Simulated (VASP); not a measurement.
# HfN (Fm-3m) in VASP: a series of runs

The runs below take HfN through relaxation of cell and atoms, single point, with LDA.

All numbers are computed with VASP 6.6.1; they aren't measurements. Logs are shortened: lines on timing, memory, paths and dates and some standing lists are left out, and cuts for length are marked.

### Step 1. The cell of the first run

It takes space group Fm-3m (No. 225, cubic). The conventional cell has a = 4.472 Å, b = 4.472 Å, c = 4.472 Å, α = 90.00°, β = 90.00°, γ = 90.00°. Hf (site symmetry m-3m) has 6 N at 2.24 Å within 3.0 Å. N (site symmetry m-3m) has 6 Hf at 2.24 Å within 3.0 Å.

### Step 2. Relaxation of cell and atoms, LDA

INCAR

```
PREC = Accurate ; ENCUT = 600
EDIFF = 1E-7 ; ISMEAR = 0
SIGMA = 0.1 ; LREAL = F
LASPH = T ; NELM = 120
ALGO = Normal ; ISIF = 3
LWAVE = F ; LCHARG = F
GGA = CA ; IBRION = 2
NSW = 100 ; EDIFFG = -0.005
GGA_COMPAT = F ; NELMIN = 4
```

KPOINTS

```
Automatic mesh
0
Gamma
  16 16 16
```

POSCAR

```
HfN
1.0
    0.0000000000      2.2357701532      2.2357701532
    2.2357701532      0.0000000000      2.2357701532
    2.2357701532      2.2357701532      0.0000000000
Hf N
1 1
Direct
    0.0000000000      0.0000000000      0.0000000000
    0.5000000000      0.5000000000      0.5000000000
```

Potentials or basis: VASP PAW LDA potentials, release 64 (Hf_pv, N).

Launch:

```bash
cat potpaw_LDA.64/Hf_pv/POTCAR potpaw_LDA.64/N/POTCAR > POTCAR
mpirun -np 1 vasp_std > vasp.out
```

OUTCAR:

```text
PREC = Accurate
   ENCUT = 600
   EDIFF = 1E-7
   ISMEAR = 0
   LREAL = F
   LASPH = T
   NELM = 120
   ISIF = 3
   GGA = CA
   IBRION = 2
   NSW = 100
   EDIFFG = -0.005
   NELMIN = 4

 ion  position               nearest neighbor table
   1  0.000  0.000  0.000-   2 2.24   2 2.24   2 2.24   2 2.24   2 2.24   2 2.24
   2  0.500  0.500  0.500-   1 2.24   1 2.24   1 2.24   1 2.24   1 2.24   1 2.24

  LATTYP: Found a face centered cubic cell.
 ALAT       =     4.4715403064

  Lattice vectors:

 A1 = (   0.0000000000,   2.2357701532,   2.2357701532)
 A2 = (   2.2357701532,   0.0000000000,   2.2357701532)
 A3 = (   2.2357701532,   2.2357701532,   0.0000000000)

Analysis of symmetry for initial positions (statically):
=====================================================================
 Subroutine PRICEL returns:
 Original cell was already a primitive cell.

 Routine SETGRP: Setting up the symmetry group for a
 face centered cubic supercell.

 Subroutine GETGRP returns: Found 48 space group operations
 (whereof 48 operations were pure point group operations)
 out of a pool of 48 trial point group operations.

The static configuration has the point symmetry O_h .

Analysis of symmetry for dynamics (positions and initial velocities):
=====================================================================
 Subroutine PRICEL returns:
 Original cell was already a primitive cell.

 Routine SETGRP: Setting up the symmetry group for a
 face centered cubic supercell.

 Subroutine GETGRP returns: Found 48 space group operations
 (whereof 48 operations were pure point group operations)
 out of a pool of 48 trial point group operations.

The dynamic configuration has the point symmetry O_h .

 Subroutine INISYM returns: Found 48 space group operations
 (whereof 48 operations are pure point group operations),
 and found     1 'primitive' translations

----------------------------------------------------------------------------------------

                                     Primitive cell

  volume of cell :      22.3517

  direct lattice vectors                    reciprocal lattice vectors
     0.000000000  2.235770153  2.235770153    -0.223636584  0.223636584  0.223636584
     2.235770153  0.000000000  2.235770153     0.223636584 -0.223636584  0.223636584
     2.235770153  2.235770153  0.000000000     0.223636584  0.223636584 -0.223636584

  length of vectors
     3.161856473  3.161856473  3.161856473     0.387349926  0.387349926  0.387349926

  position of ions in fractional coordinates (direct lattice)
     0.000000000  0.000000000  0.000000000
     0.500000000  0.500000000  0.500000000

  ion indices of the primitive-cell ions
   primitive index   ion index
                 1           1
                 2           2

----------------------------------------------------------------------------------------

 KPOINTS: Automatic mesh

Automatic generation of k-mesh.
 Grid dimensions read from file:
 generate k-points for:   16   16   16

 Generating k-lattice:

  Cartesian coordinates                     Fractional coordinates (reciprocal lattice)
    -0.013977287  0.013977287  0.013977287     0.062500000  0.000000000  0.000000000
     0.013977287 -0.013977287  0.013977287     0.000000000  0.062500000  0.000000000
     0.013977287  0.013977287 -0.013977287     0.000000000  0.000000000  0.062500000

  Length of vectors
     0.024209370  0.024209370  0.024209370

  Shift w.r.t. Gamma in fractional coordinates (k-lattice)
     0.000000000  0.000000000  0.000000000

 Subroutine IBZKPT returns following result:
 ===========================================

 Found    145 irreducible k-points:

 Following reciprocal coordinates:
            Coordinates               Weight
  0.000000  0.000000  0.000000      1.000000
  0.062500  0.000000  0.000000      8.000000
  0.125000  0.000000  0.000000      8.000000
  0.187500  0.000000  0.000000      8.000000
  0.250000  0.000000  0.000000      8.000000
  0.312500  0.000000  0.000000      8.000000
[... 16 lines left out ...]
 -0.125000  0.062500  0.000000     24.000000
 -0.062500  0.062500  0.000000     12.000000
 [... further k-points ...]
   k-points           NKPTS =    145   k-points in BZ     NKDIM =    145   number of bands    NBANDS=     11
   number of dos      NEDOS =    301   number of ions     NIONS =      2
   total plane-waves  NPLWV =  21952
   dimension x,y,z NGX =    28 NGY =   28 NGZ =   28
   dimension x,y,z NGXF=    56 NGYF=   56 NGZF=   56
   ions per type =               1   1
   NGX,Y,Z   is equivalent  to a cutoff of  14.72, 14.72, 14.72 a.u.
   NGXF,Y,Z  is equivalent  to a cutoff of  29.44, 29.44, 29.44 a.u.
 SYSTEM =  unknown system
   PREC   = accura    normal or accurate (medium, high low for compatibility)
   ISTART =      0    job   : 0-new  1-cont  2-samecut
   ICHARG =      2    charge: 1-file 2-atom 10-const
   ISPIN  =      1    spin polarized calculation?
   LNONCOLLINEAR =      F non collinear calculations
   LSORBIT =      F    spin-orbit coupling
   LASPH  =      T    aspherical Exc in radial PAW
   ENCUT  =  600.0 eV  44.10 Ry    6.64 a.u.   6.32  6.32  6.32*2*pi/ulx,y,z
   NELM   =    120;   NELMIN=  4; NELMDL= -5     # of ELM steps
   EDIFF  = 0.1E-06   stopping-criterion for ELM
   LREAL  =      F    real-space projection
   EDIFFG = -.5E-02   stopping-criterion for IOM
   NSW    =    100    number of steps for IOM
   IBRION =      2    ionic relax: 0-MD 1-quasi-New 2-CG
   NFREE  =      1    steps in history (QN), initial steepest desc. (CG)
   ISIF   =      3    stress and relaxation
   ISYM   =      2    0-nonsym 1-usesym 2-fastsym
   POTIM  = 0.5000    time-step for ionic-motion
   TEBEG  =    0.0;   TEEND  =   0.0 temperature during run
   PSTRESS=    0.0 pullay stress
   NELECT =      15.0000    total number of electrons
   NUPDOWN=      -1.0000    fix difference up-down
   EMIN   =  10.00;   EMAX   =-10.00  energy-range for DOS
   EFERMI =   0.00;   METHOD = LEGACY
   ISMEAR =     0;   SIGMA  =   0.10  broadening in eV -4-tet -1-fermi 0-gaus
   EFERMI_NEDOS =   21; number of points for ismear=-14 and -15
   IALGO  =     38    algorithm
   IMIX   =      4    mixing-type and parameters
     AMIX     =   0.40;   BMIX     =  1.00
     AMIX_MAG =   1.60;   BMIX_MAG =  1.00
  volume/ion in A,a.u.               =      11.18        75.42
  Fermi-wavevector in a.u.,A,eV,Ry     =   1.433292  2.708530 27.950813  2.054327
  Thomas-Fermi vector in A             =   2.552826
   LORBIT       =      0    0 simple, 1 ext, 2 COOP (PROOUT), +10 PAW based schemes
   GGA     = CA    functional components
   LHFCALC =     F    Hartree Fock is set to
   AEXX    =    0.0000 exact exchange contribution
   IVDW    =     0    specifies the selected vdW correction
   LEPSILON=     F    determine dielectric tensor
   LRPA    =     F    only Hartree local field effects (RPA)
 conjugate gradient relaxation of ions
 non-spin polarized calculation
 Gauss-broadening in eV      SIGMA  =   0.10
  energy-cutoff  :      600.00
  volume of cell :       22.35
 maximum number of plane-waves:       757
 NGX is ok and might be reduce to    28

--------------------------------------- Ionic step        1  -------------------------------------------

 number of electron      15.0000001 magnetization

 Free energy of the ion-electron system (eV)
  ---------------------------------------------------
  ext. energy  EPLUGINS =         0.00000000
  ---------------------------------------------------
  free energy    TOTEN  =       -23.87228117 eV

  energy without entropy =      -23.86921424  energy(sigma->0) =      -23.87074771

------------------------ aborting loop because EDIFF is reached ----------------------------------------

  FORCE on cell =-STRESS in cart. coord.  units (eV):
  Direction    XX          YY          ZZ          XY          YZ          ZX
  --------------------------------------------------------------------------------------
  -------------------------------------------------------------------------------------
  Total       -0.2767400     -0.2767400     -0.2767400      0.0000000      0.0000000      0.0000000
  in kB      -19.8367724    -19.8367724    -19.8367724      0.0000000      0.0000000      0.0000000
  external PRESSURE =     -19.8367724 kB  Pullay stress =       0.0000000 kB
[... 57 lines left out ...]
  energy  without entropy=      -23.8661588534  energy(sigma->0) =      -23.86768277

--------------------------------------- Ionic step        3  -------------------------------------------

 number of electron      15.0000001 magnetization

 Free energy of the ion-electron system (eV)
  ---------------------------------------------------
  ext. energy  EPLUGINS =         0.00000000
  ---------------------------------------------------
  free energy    TOTEN  =       -23.87318321 eV

  energy without entropy =      -23.87012280  energy(sigma->0) =      -23.87165301

 E-fermi :   8.5319     XC(G=0): -13.1740

 val. band max:        8.5306378178   @ k =  -0.1250   0.0625   0.0000
 cond. band min:       8.5436681201   @ k =   0.3750   0.1250   0.0000
 fundamental gap:      0.0130303023
 Fermi energy:         8.5319432284

 k-point     1 :       0.0000    0.0000    0.0000
  band No.  band energies     occupation
      1     -22.2517      2.00000
      2     -22.2517      2.00000
      3     -22.2517      2.00000
      4      -8.9140      2.00000
      5       5.5476      2.00000
      6       5.5476      2.00000
      7       5.5476      2.00000
      8       8.1248      2.00000
      9       8.1248      2.00000
     10       8.1248      2.00000
     11      10.5383      0.00000
[... 309 lines left out ...]
 k-point    24 :      -0.0625    0.0625    0.0000
  band No.  band energies     occupation
      1     -22.3661      2.00000
      2     -22.2800      2.00000
      3     -22.2536      2.00000
      4      -8.6518      2.00000
      5       4.5062      2.00000
      6       4.8285      2.00000
      7       5.1696      2.00000
      8       8.3062      1.99859
      9       8.3171      1.99763
     10       8.7820      0.00041
     11      10.8006      0.00000

 [... further k-points ...]

------------------------ aborting loop because EDIFF is reached ----------------------------------------

  FORCE on cell =-STRESS in cart. coord.  units (eV):
  Direction    XX          YY          ZZ          XY          YZ          ZX
  --------------------------------------------------------------------------------------
  -------------------------------------------------------------------------------------
  Total       -0.0015750     -0.0015750     -0.0015750     -0.0000000      0.0000000      0.0000000
  in kB       -0.1136322     -0.1136322     -0.1136322     -0.0000000      0.0000000      0.0000000
  external PRESSURE =      -0.1136322 kB  Pullay stress =       0.0000000 kB
[... 17 lines left out ...]
  FREE ENERGIE OF THE ION-ELECTRON SYSTEM (eV)
  ---------------------------------------------------
  free  energy   TOTEN  =       -23.8731832088 eV

  energy  without entropy=      -23.8701228044  energy(sigma->0) =      -23.87165301

 reached required accuracy - stopping structural energy minimisation
```

Run time: 2.3 min. Hardware: 1 thread of Intel Xeon 8481C, shared host; peak memory 0.19 GiB.

What came out:

| Item | Value |
| --- | --- |
| Free energy | -23.8732 eV |
| Relaxed volume | 11.10 Å³/atom |
| Relaxed cell | a = 3.155 Å, b = 3.155 Å, c = 3.155 Å, α = 60.00°, β = 60.00°, γ = 60.00° |
| Space group after relaxing (to 0.1 Å) | Fm-3m (No. 225) |
| Energy gained by relaxing | 0.5 meV/atom |
| Ionic steps | 3 |
| Pressure after relaxing | 0.0 GPa |
| Band gap on the k mesh | zero (an odd number of electrons rules out a gap without spin polarisation) |

The path:
| step | energy change (eV) | largest force (eV/Å) | pressure (GPa) | volume (Å³) |
| --- | --- | --- | --- | --- |
| 1 | 0.0000 | 0.0000 | -1.98 | 22.35 |
| 2 | 0.0031 | 0.0000 | 4.31 | 21.91 |
| 3 | -0.0009 | 0.0000 | -0.01 | 22.21 |

Final structure:
```
Hf N
1.0
     0.00000    2.23094    2.23094
     2.23094    0.00000    2.23094
     2.23094    2.23094    0.00000
Hf N
1 1
Direct
  0.00000 0.00000 0.00000
  0.50000 0.50000 0.50000
```

Caveat: spin-orbit coupling is left out, which moves the levels of the heavy elements; an odd number of electrons without spin polarisation forces a metal; a magnetic or distorted state may lie lower. Zero-point motion and thermal expansion aren't in these numbers.

### Step 3. Single point, LDA

This run uses another cell than the first one, of 11.01 Å³/atom.

INCAR

```
SYSTEM = HfN
PREC     = Accurate       ! precision mode
ENCUT    = 600            ! plane-wave cutoff, eV
EDIFF    = 1E-6           ! SCF threshold, eV
ISMEAR   = -1             ! smearing method
SIGMA    = 0.15           ! smearing width, eV
LREAL    = .FALSE.        ! projectors in reciprocal space
LASPH    = .TRUE.         ! aspherical terms in the spheres
NELM     = 120            ! most SCF steps
ALGO     = Normal         ! electronic algorithm
ISIF     = 2              ! what is computed and relaxed
LWAVE    = .FALSE.        ! write WAVECAR
LCHARG   = .TRUE.         ! write CHGCAR
LELF     = .TRUE.         ! ELF
LVHAR    = .TRUE.       
NBANDS   = 14             ! bands
GGA_COMPAT= .FALSE.
```

KPOINTS

```
regular mesh
0
G
  16 16 16
  0 0 0
```

POSCAR

```
HfN
1.0
    0.0000000000      2.2247642696      2.2247642696
    2.2247642696      0.0000000000      2.2247642696
    2.2247642696      2.2247642696      0.0000000000
Hf N
1 1
Direct
    0.0000000000      0.0000000000      0.0000000000
    0.5000000000      0.5000000000      0.5000000000
```

Potentials or basis: VASP PAW LDA potentials, release 64 (Hf_pv, N).

Launch:

```bash
cat potpaw_LDA.64/Hf_pv/POTCAR potpaw_LDA.64/N/POTCAR > POTCAR
mpirun -np 1 vasp_std > vasp.out
```

It took 71 s on 1 thread of Intel Xeon (Emerald Rapids), shared host; peak memory 0.19 GiB.

It converged, with:

- Free energy: -23.8905 eV
- Pressure: 2.7 GPa
- Band gap on the k mesh: zero (an odd number of electrons rules out a gap without spin polarisation)

Levels at points of the mesh, in eV from the Fermi level:
```
           k point  band 4  band 5  band 6  band 7  band 8  band 9  band 10  band 11  band 12  band 13
(0.00, 0.00, 0.00)  -17.50   -3.00   -3.00   -3.00   -0.42   -0.42    -0.42     2.02     2.02     2.45
(0.50, 0.00, 0.00)  -14.41   -9.10   -6.39   -6.39    3.49    3.91     3.91     4.81     9.38     9.38
(0.50, 0.50, 0.00)  -16.38   -5.27   -4.03   -3.62   -3.62    4.30     5.86     5.86     6.24     8.56
```

Caveat: spin-orbit coupling is left out, which moves the levels of the heavy elements; an odd number of electrons without spin polarisation forces a metal; a magnetic or distorted state may lie lower.

(Continued in part 2 of 2.)
